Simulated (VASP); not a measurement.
ZnCu: single point with PBEsol

ZnCu:

```xyz
2
Lattice="2.6897 0.0000 0.0000 0.0000 3.1258 0.0000 0.0000 0.0000 2.9077" Properties=species:S:1:pos:R:3 pbc="T T T"
Zn    1.3448    1.5629    1.4539
Cu    0.0000    0.0000    0.0000
```

This cell differs from its parent crystal: normal strain along x -0.0750, normal strain along y +0.0750.

```json
{"Program": "VASP 6.6.1", "Task": "single point", "Functional": "PBEsol", "Potentials or basis": "VASP PAW PBE potentials, release 64 (Zn, Cu)", "Cutoff": "520 eV", "k mesh": "16 × 16 × 16", "Occupations": "gaussian, width 0.15 eV", "Spin": "no spin polarisation", "Dipole correction": "no", "Further INCAR settings": "ALGO = Fast; EDIFF = 1e-06; NBANDS = 18"}
```

```json
{"Pressure": "1.6 GPa", "Band gap on the k mesh": "zero (an odd number of electrons rules out a gap without spin polarisation)"}
```

Stress tensor (GPa, compression positive):
```
 4.03  0.00  0.00
 0.00  0.93  0.00
 0.00  0.00 -0.23
```

Levels at points of the mesh, in eV from the Fermi level:
| k point | band 8 | band 9 | band 10 | band 11 | band 12 | band 13 | band 14 | band 15 | band 16 | band 17 |
| --- | --- | --- | --- | --- | --- | --- | --- | --- | --- | --- |
| (0.00, 0.00, 0.00) | -3.64 | -2.88 | -2.78 | -2.71 | 3.86 | 6.27 | 9.35 | 9.40 | 11.75 | 15.16 |
| (0.50, 0.00, 0.00) | -3.74 | -3.70 | -3.45 | -2.99 | -1.49 | 10.68 | 11.04 | 12.41 | 12.83 | 13.28 |
| (0.00, 0.50, 0.00) | -3.99 | -3.42 | -3.13 | -2.77 | -2.53 | 11.24 | 11.94 | 13.50 | 14.08 | 14.78 |
| (0.50, 0.50, 0.00) | -3.06 | -2.93 | -2.55 | -2.13 | -1.82 | 2.02 | 2.45 | 14.43 | 15.80 | 15.97 |
| (0.00, 0.00, 0.50) | -3.93 | -3.68 | -3.13 | -2.85 | -2.06 | 9.81 | 10.24 | 11.73 | 12.82 | 14.79 |
| (0.50, 0.00, 0.50) | -3.11 | -3.01 | -2.42 | -1.58 | -1.41 | 2.71 | 3.15 | 12.67 | 14.02 | 14.11 |
| (0.00, 0.50, 0.50) | -2.87 | -2.84 | -2.70 | -2.62 | -2.48 | 1.23 | 1.49 | 16.68 | 18.09 | 18.17 |
| (0.50, 0.50, 0.50) | -4.39 | -2.67 | -2.40 | 4.01 | 4.13 | 4.31 | 4.54 | 4.71 | 4.83 | 5.31 |

It took 2 min on 1 thread of AMD EPYC 9R45 96-Core Processor (Zen 5), on a shared host, peak memory 0.39 GiB.

Caveat: the cell differs from its parent crystal (normal strain along x -0.0750, normal strain along y +0.0750); the PAW data sets were made with another functional, which shifts forces and pressure a little.
